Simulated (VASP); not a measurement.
# ZrSe3 (Im-3m) in VASP: a series of runs, part 2 of 2

VASP 6.6.1. The steps go on from the part before.

**3. Relaxation of cell and atoms, PBE**

This run uses another cell than the first one, of 31.27 Å³/atom.

Contents of INCAR:

```
SYSTEM = ZrSe3
PREC     = Accurate       ! precision mode
ENCUT    = 500            ! plane-wave cutoff, eV
EDIFF    = 1E-7           ! SCF threshold, eV
ISMEAR   = 0              ! smearing method
SIGMA    = 0.1            ! smearing width, eV
LREAL    = .FALSE.        ! projectors in reciprocal space
LASPH    = .TRUE.         ! aspherical terms in the spheres
NELM     = 120            ! most SCF steps
ALGO     = Normal         ! electronic algorithm
ISIF     = 3              ! what is computed and relaxed
LWAVE    = .FALSE.        ! write WAVECAR
LCHARG   = .FALSE.        ! write CHGCAR
GGA      = PE             ! functional
IBRION   = 2              ! ionic algorithm
NSW      = 90             ! ionic steps
EDIFFG   = -0.04          ! ionic threshold
GGA_COMPAT= .FALSE.      
NELMIN   = 4
```

Contents of KPOINTS:

```
Automatic mesh
0
G
  4 4 4
  0 0 0
```

Contents of POSCAR:

```
ZrSe3
1.0
   -3.1504783800      3.1504783800      3.1504783800
    3.1504783800     -3.1504783800      3.1504783800
    3.1504783800      3.1504783800     -3.1504783800
Zr Se
1 3
Direct
    0.0000000000      0.0000000000      0.0000000000
    0.0000000000      0.5000000000      0.5000000000
    0.5000000000      0.0000000000      0.5000000000
    0.5000000000      0.5000000000      0.0000000000
```

Potentials or basis: VASP PAW PBE potentials, release 64 (Zr_sv, Se).

Started as:

```
> cat potpaw_PBE.64/Zr_sv/POTCAR potpaw_PBE.64/Se/POTCAR > POTCAR
> mpirun -np 1 vasp_std > vasp.out
```

OUTCAR:

```text
SYSTEM = ZrSe3
   PREC = Accurate
   ENCUT = 500
   EDIFF = 1E-7
   ISMEAR = 0
   LREAL = .FALSE.
   LASPH = .TRUE.
   NELM = 120
   ISIF = 3
   GGA = PE
   IBRION = 2
   NSW = 90
   EDIFFG = -0.04
   NELMIN = 4

 ion  position               nearest neighbor table
   1  0.000  0.000  0.000-   2 3.15   3 3.15   4 3.15   2 3.15   3 3.15   4 3.15
   2  0.000  0.500  0.500-   1 3.15   1 3.15
   3  0.500  0.000  0.500-   1 3.15   1 3.15
   4  0.500  0.500  0.000-   1 3.15   1 3.15

  LATTYP: Found a body centered cubic cell.
 ALAT       =     6.3009567600

  Lattice vectors:

 A1 = (  -3.1504783800,   3.1504783800,   3.1504783800)
 A2 = (   3.1504783800,  -3.1504783800,   3.1504783800)
 A3 = (   3.1504783800,   3.1504783800,  -3.1504783800)

Analysis of symmetry for initial positions (statically):
=====================================================================
 Subroutine PRICEL returns:
 Original cell was already a primitive cell.

 Routine SETGRP: Setting up the symmetry group for a
 body centered cubic supercell.

 Subroutine GETGRP returns: Found 48 space group operations
 (whereof 48 operations were pure point group operations)
 out of a pool of 48 trial point group operations.

The static configuration has the point symmetry O_h .

Analysis of symmetry for dynamics (positions and initial velocities):
=====================================================================
 Subroutine PRICEL returns:
 Original cell was already a primitive cell.

 Routine SETGRP: Setting up the symmetry group for a
 body centered cubic supercell.

 Subroutine GETGRP returns: Found 48 space group operations
 (whereof 48 operations were pure point group operations)
 out of a pool of 48 trial point group operations.

The dynamic configuration has the point symmetry O_h .

 Subroutine INISYM returns: Found 48 space group operations
 (whereof 48 operations are pure point group operations),
 and found     1 'primitive' translations

----------------------------------------------------------------------------------------

                                     Primitive cell

  volume of cell :     125.0805

  direct lattice vectors                    reciprocal lattice vectors
    -3.150478380  3.150478380  3.150478380     0.000000000  0.158706057  0.158706057
     3.150478380 -3.150478380  3.150478380     0.158706057  0.000000000  0.158706057
     3.150478380  3.150478380 -3.150478380     0.158706057  0.158706057  0.000000000

  length of vectors
     5.456788622  5.456788622  5.456788622     0.224444258  0.224444258  0.224444258

  position of ions in fractional coordinates (direct lattice)
     0.000000000  0.000000000  0.000000000
     0.000000000  0.500000000  0.500000000
     0.500000000  0.000000000  0.500000000
     0.500000000  0.500000000  0.000000000

  ion indices of the primitive-cell ions
   primitive index   ion index
                 1           1
                 2           2
                 3           3
                 4           4

----------------------------------------------------------------------------------------

 KPOINTS: Automatic mesh

Automatic generation of k-mesh.
 Grid dimensions read from file:
 generate k-points for:    4    4    4

 Generating k-lattice:

  Cartesian coordinates                     Fractional coordinates (reciprocal lattice)
     0.000000000  0.039676514  0.039676514     0.250000000  0.000000000  0.000000000
     0.039676514  0.000000000  0.039676514     0.000000000  0.250000000  0.000000000
     0.039676514  0.039676514  0.000000000     0.000000000  0.000000000  0.250000000

  Length of vectors
     0.056111064  0.056111064  0.056111064

  Shift w.r.t. Gamma in fractional coordinates (k-lattice)
     0.000000000  0.000000000  0.000000000

 Subroutine IBZKPT returns following result:
 ===========================================

 Found      8 irreducible k-points:

 Following reciprocal coordinates:
            Coordinates               Weight
  0.000000  0.000000  0.000000      1.000000
  0.250000  0.000000  0.000000     12.000000
  0.500000  0.000000  0.000000      6.000000
  0.250000  0.250000  0.000000     24.000000
  0.250000  0.250000  0.250000      2.000000
 -0.250000  0.250000  0.250000      6.000000
  0.500000  0.500000  0.250000     12.000000
  0.500000  0.500000  0.500000      1.000000
   k-points           NKPTS =      8   k-points in BZ     NKDIM =      8   number of bands    NBANDS=     19
   number of dos      NEDOS =    301   number of ions     NIONS =      4
   total plane-waves  NPLWV =  64000
   dimension x,y,z NGX =    40 NGY =   40 NGZ =   40
   dimension x,y,z NGXF=    80 NGYF=   80 NGZF=   80
   ions per type =               1   3
   NGX,Y,Z   is equivalent  to a cutoff of  12.19, 12.19, 12.19 a.u.
   NGXF,Y,Z  is equivalent  to a cutoff of  24.37, 24.37, 24.37 a.u.
 SYSTEM =  ZrSe3
   PREC   = accura    normal or accurate (medium, high low for compatibility)
   ISTART =      0    job   : 0-new  1-cont  2-samecut
   ICHARG =      2    charge: 1-file 2-atom 10-const
   ISPIN  =      1    spin polarized calculation?
   LNONCOLLINEAR =      F non collinear calculations
   LSORBIT =      F    spin-orbit coupling
   LASPH  =      T    aspherical Exc in radial PAW
   ENCUT  =  500.0 eV  36.75 Ry    6.06 a.u.   9.95  9.95  9.95*2*pi/ulx,y,z
   NELM   =    120;   NELMIN=  4; NELMDL= -5     # of ELM steps
   EDIFF  = 0.1E-06   stopping-criterion for ELM
   LREAL  =      F    real-space projection
   EDIFFG = -.4E-01   stopping-criterion for IOM
   NSW    =     90    number of steps for IOM
   IBRION =      2    ionic relax: 0-MD 1-quasi-New 2-CG
   NFREE  =      1    steps in history (QN), initial steepest desc. (CG)
   ISIF   =      3    stress and relaxation
   ISYM   =      2    0-nonsym 1-usesym 2-fastsym
   POTIM  = 0.5000    time-step for ionic-motion
   TEBEG  =    0.0;   TEEND  =   0.0 temperature during run
   PSTRESS=    0.0 pullay stress
   NELECT =      30.0000    total number of electrons
   NUPDOWN=      -1.0000    fix difference up-down
   EMIN   =  10.00;   EMAX   =-10.00  energy-range for DOS
   EFERMI =   0.00;   METHOD = LEGACY
   ISMEAR =     0;   SIGMA  =   0.10  broadening in eV -4-tet -1-fermi 0-gaus
   EFERMI_NEDOS =   21; number of points for ismear=-14 and -15
   IALGO  =     38    algorithm
   IMIX   =      4    mixing-type and parameters
     AMIX     =   0.40;   BMIX     =  1.00
     AMIX_MAG =   1.60;   BMIX_MAG =  1.00
  volume/ion in A,a.u.               =      31.27       211.02
  Fermi-wavevector in a.u.,A,eV,Ry     =   1.017151  1.922137 14.076534  1.034596
  Thomas-Fermi vector in A             =   2.150535
   LORBIT       =      0    0 simple, 1 ext, 2 COOP (PROOUT), +10 PAW based schemes
   GGA     = PE    functional components
   LHFCALC =     F    Hartree Fock is set to
   AEXX    =    0.0000 exact exchange contribution
   IVDW    =     0    specifies the selected vdW correction
   LEPSILON=     F    determine dielectric tensor
   LRPA    =     F    only Hartree local field effects (RPA)
 conjugate gradient relaxation of ions
 non-spin polarized calculation
 Gauss-broadening in eV      SIGMA  =   0.10
  energy-cutoff  :      500.00
  volume of cell :      125.08
 maximum number of plane-waves:      3252
   NGX = 19   NGY = 19   NGZ = 19

--------------------------------------- Ionic step        1  -------------------------------------------

 number of electron      29.9999997 magnetization

 Free energy of the ion-electron system (eV)
  ---------------------------------------------------
  ext. energy  EPLUGINS =         0.00000000
  ---------------------------------------------------
  free energy    TOTEN  =       -18.32484372 eV

  energy without entropy =      -18.28186050  energy(sigma->0) =      -18.30335211

 E-fermi :   3.2813     XC(G=0):  -8.7919

 val. band max:        3.2670388430   @ k =   0.2500   0.2500   0.0000
 cond. band min:       3.3716054913   @ k =   0.2500   0.0000   0.0000
 fundamental gap:      0.1045666483
 Fermi energy:         3.2813406677

 k-point     1 :       0.0000    0.0000    0.0000
  band No.  band energies     occupation
      1     -47.6951      2.00000
      2     -25.6086      2.00000
      3     -25.6086      2.00000
      4     -25.6086      2.00000
      5     -10.4606      2.00000
      6      -8.6809      2.00000
[... 11 lines left out ...]
     18       3.6598      0.00000
     19       3.9770      0.00000
[... 225 lines left out ...]
  energy  without entropy=      -20.0438754417  energy(sigma->0) =      -20.06039543

--------------------------------------- Ionic step        3  -------------------------------------------

 number of electron      30.0000004 magnetization

 Free energy of the ion-electron system (eV)
  ---------------------------------------------------
  ext. energy  EPLUGINS =         0.00000000
  ---------------------------------------------------
  free energy    TOTEN  =       -20.08985031 eV

  energy without entropy =      -20.05354663  energy(sigma->0) =      -20.07169847

 E-fermi :   6.6397     XC(G=0): -10.2709

 val. band max:        6.5486767211   @ k =   0.2500   0.0000   0.0000
 cond. band min:       6.6653810413   @ k =   0.5000   0.5000   0.2500
 fundamental gap:      0.1167043202
 Fermi energy:         6.6396802153

 k-point     1 :       0.0000    0.0000    0.0000
  band No.  band energies     occupation
      1     -43.3881      2.00000
      2     -21.4167      2.00000
      3     -21.4167      2.00000
      4     -21.4167      2.00000
      5      -9.2979      2.00000
      6      -5.8933      2.00000
[... 11 lines left out ...]
     18       7.5680      0.00000
     19       8.4768      0.00000
[... 183 lines left out ...]
  FREE ENERGIE OF THE ION-ELECTRON SYSTEM (eV)
  ---------------------------------------------------
  free  energy   TOTEN  =       -20.0898503076 eV

  energy  without entropy=      -20.0535466306  energy(sigma->0) =      -20.07169847

 reached required accuracy - stopping structural energy minimisation
```

Run time: 86 s. Hardware: 1 thread of Intel Xeon 8481C, shared host; peak memory 0.25 GiB.

What came out:

```yaml
Free_energy: -20.0899 eV
Relaxed_volume: 22.39 Å³/atom
Relaxed_cell: a = 4.882 Å, b = 4.882 Å, c = 4.882 Å, α = 109.47°, β = 109.47°, γ = 109.47°
Space_group_after_relaxing_to_0.1_Å: Im-3m (No. 229)
Energy_gained_by_relaxing: 441.3 meV/atom
Ionic_steps: 3
Pressure_after_relaxing: 0.0 GPa
Band_gap_on_the_k_mesh: zero (bands 15 and 16 overlap by 3.06 eV)
```

The path:
| step | energy change (eV) | largest force (eV/Å) | pressure (GPa) | volume (Å³) |
| --- | --- | --- | --- | --- |
| 1 | 0.0000 | 0.0000 | -11.96 | 125.08 |
| 2 | -1.7521 | 0.0000 | 1.93 | 87.39 |
| 3 | -1.7650 | 0.0000 | 0.03 | 89.57 |

Final structure:
```yaml
crystal:
  lattice:
    - [-2.81863, 2.81863, 2.81863]
    - [2.81863, -2.81863, 2.81863]
    - [2.81863, 2.81863, -2.81863]
  atoms:
    - { symbol: Zr, position: [0.00000, 0.00000, 0.00000] }
    - { symbol: Se, position: [0.00000, 0.50000, 0.50000] }
    - { symbol: Se, position: [0.50000, 0.00000, 0.50000] }
    - { symbol: Se, position: [0.50000, 0.50000, 0.00000] }
```

Caveat: the volume moved by over 15 % at a fixed basis, so the end points are rough.

**4. Single point, PBE**

This run uses another cell than the first one, of 22.29 Å³/atom.

Contents of INCAR:

```
  PREC = Accurate
  ENCUT = 500
  EDIFF = 1E-6
  ISMEAR = 0
  SIGMA = 0.1
  LREAL = F
  LASPH = T
  NELM = 120
  ALGO = Normal
  ISIF = 2
  LWAVE = F
  LCHARG = F
  GGA = PE
  NBANDS = 23
  GGA_COMPAT = F
```

Contents of KPOINTS:

```
Automatic mesh
0
Gamma
  12 12 12
```

Contents of POSCAR:

```
ZrSe3
1.0
   -2.8143954701      2.8143954701      2.8143954701
    2.8143954701     -2.8143954701      2.8143954701
    2.8143954701      2.8143954701     -2.8143954701
Zr Se
1 3
Direct
    0.0000000000      0.0000000000      0.0000000000
    0.0000000000      0.5000000000      0.5000000000
    0.5000000000      0.0000000000      0.5000000000
    0.5000000000      0.5000000000      0.0000000000
```

Started as:

```
> cat potpaw_PBE.64/Zr_sv/POTCAR potpaw_PBE.64/Se/POTCAR > POTCAR
> mpirun -np 1 vasp_std > vasp.out
```

It took 4.7 min on 1 thread of Intel Xeon 8481C, shared host; peak memory 0.28 GiB.

It converged, with:

| Property | Result |
| --- | --- |
| Free energy | -20.3690 eV |
| Pressure | 0.1 GPa |
| Band gap on the k mesh | zero (bands 15 and 16 overlap by 2.97 eV) |

Levels at points of the mesh, in eV from the Fermi level:
| k point | band 12 | band 13 | band 14 | band 15 | band 16 | band 17 | band 18 | band 19 |
| --- | --- | --- | --- | --- | --- | --- | --- | --- |
| (0.00, 0.00, 0.00) | -3.27 | -3.27 | -1.05 | -1.05 | -1.05 | 0.81 | 0.81 | 1.84 |
| (0.50, 0.00, 0.00) | -2.72 | -2.72 | -2.46 | -2.20 | 0.27 | 0.78 | 1.15 | 1.93 |
| (0.50, 0.50, 0.50) | -2.38 | -2.38 | 0.18 | 0.18 | 0.18 | 1.03 | 1.03 | 2.46 |

**5. Single point, PBE, collinear spin**

Contents of INCAR:

```
SYSTEM = ZrSe3
PREC = Accurate
ENCUT = 500
EDIFF = 1E-6
ISMEAR = 0
SIGMA = 0.1
LREAL = .False.
LASPH = .True.
NELM = 200
ALGO = Normal
ISIF = 2
LWAVE = .False.
LCHARG = .False.
ISPIN = 2
MAGMOM = 1 0 0 0
LORBIT = 11
LMAXMIX = 4
GGA = PE
NBANDS = 27
GGA_COMPAT = .False.
```

Contents of KPOINTS:

```
regular mesh
0
Gamma
  4 4 4
  0 0 0
```

Contents of POSCAR:

```
ZrSe3
1.0
   -2.8181776940      2.8181776940      2.8181776940
    2.8181776940     -2.8181776940      2.8181776940
    2.8181776940      2.8181776940     -2.8181776940
Zr Se
1 3
Direct
    0.0000000000      0.0000000000      0.0000000000
    0.0000000000      0.5000000000      0.5000000000
    0.5000000000      0.0000000000      0.5000000000
    0.5000000000      0.5000000000      0.0000000000
```

Started as:

```
> cat potpaw_PBE.64/Zr_sv/POTCAR potpaw_PBE.64/Se/POTCAR > POTCAR
> mpirun -np 1 vasp_std > vasp.out
```

Wall time 50 s (1 thread of Intel Xeon 8481C, shared host); peak memory 0.24 GiB.

Results (log left out):

```yaml
Free_energy: -20.0859 eV
Pressure: 0.1 GPa
Band_gap_on_the_k_mesh: zero (filled and empty bands overlap)
Net_moment: 0.00 μB per cell
Valence_electrons_inside_the_program's_atomic_spheres: Zr 9.66; Se 3.77
```

Levels at points of the mesh, in eV from the Fermi level:
Spin up:
| k point | band 13 | band 14 | band 15 | band 16 | band 17 | band 18 |
| --- | --- | --- | --- | --- | --- | --- |
| (0.00, 0.00, 0.00) | -3.30 | -0.97 | -0.97 | -0.97 | 0.93 | 0.93 |
| (0.50, 0.00, 0.00) | -2.76 | -2.55 | -2.28 | 0.38 | 0.87 | 1.26 |
| (0.50, 0.50, 0.50) | -2.43 | 0.30 | 0.30 | 0.30 | 1.16 | 1.16 |
Spin down:
| k point | band 12 | band 13 | band 14 | band 15 | band 16 | band 17 | band 18 | band 19 |
| --- | --- | --- | --- | --- | --- | --- | --- | --- |
| (0.00, 0.00, 0.00) | -3.30 | -3.30 | -0.97 | -0.97 | -0.97 | 0.93 | 0.93 | 1.84 |
| (0.50, 0.00, 0.00) | -2.80 | -2.76 | -2.55 | -2.27 | 0.38 | 0.87 | 1.26 | 2.01 |
| (0.50, 0.50, 0.50) | -2.43 | -2.43 | 0.30 | 0.30 | 0.30 | 1.16 | 1.16 | 2.34 |

Caveat: the k points lie up to 0.39 Å⁻¹ apart, too coarse for converged energies and pressures of a metal.

**6. Summary**

| task | spin | cell | k mesh | gap on the mesh (eV) | pressure (GPa) |
| --- | --- | --- | --- | --- | --- |
| single point | off | a = 4.881 Å, angles 109.5°, 4 atoms | 4 × 4 × 4 | none | 0.1 |
| relaxation of cell and atoms | off | relaxed from a = 5.457 Å, angles 109.5°, 4 atoms | 4 × 4 × 4 | none | 0.0 |
| single point | off | a = 4.875 Å, angles 109.5°, 4 atoms | 12 × 12 × 12 | none | 0.1 |
| single point | collinear | a = 4.881 Å, angles 109.5°, 4 atoms | 4 × 4 × 4 | none | 0.1 |

Alike in all rows: level PBE; potentials or basis VASP PAW PBE potentials, release 64 (Zr_sv, Se); cutoff (eV) 500; smearing gaussian 0.1 eV.

Caveats: some runs use coarse meshes; the volume moved by over 15 % at a fixed basis, so the end points are rough (at least some runs).

Total energies depend on the potentials used, so only differences within one code and one set of settings carry meaning.

The gap in the log of VASP goes by the Fermi energy; the results here count the filled bands.